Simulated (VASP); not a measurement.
**Ge: single point with PBEsol**

Crystal: Ge.

```
Ge
1.0
     0.00000    2.83790    2.83790
     2.83790    0.00000    2.83790
     2.83790    2.83790    0.00000
Ge
2
Direct
  0.00000 0.00000 0.00000
  0.25000 0.25000 0.25000
```

```yaml
Program: VASP 6.6.1
Task: single point
Functional: PBEsol
Potentials_or_basis: VASP PAW PBE potentials, release 64 (Ge_d)
Cutoff: 500 eV
k_mesh: 12 × 12 × 12
Occupations: gaussian, width 0.1 eV
Spin: no spin polarisation
Dipole_correction: no
Further_INCAR_settings: ALGO = Normal; EDIFF = 1e-06; NBANDS = 21
```

- Pressure: -0.5 GPa
- Band gap on the k mesh: zero (filled and empty bands touch)

Levels at points of the mesh, in eV from the Fermi level:
```
           k point  band 12  band 13  band 14  band 15  band 16  band 17
(0.00, 0.00, 0.00)    -0.10    -0.01    -0.01    -0.01     2.52     2.52
(0.50, 0.00, 0.00)    -7.59    -1.40    -1.40     0.09     3.70     3.70
(0.50, 0.50, 0.00)    -8.87    -3.06    -3.06     0.67     0.67     9.40
```

Run time: 30 s on 1 thread of Intel Xeon 8481C (shared host), peak memory 0.2 GiB.

Caveat: semilocal functionals underestimate gaps, and a narrow one can read as zero; the PAW data sets were made with another functional, which shifts forces and pressure a little.
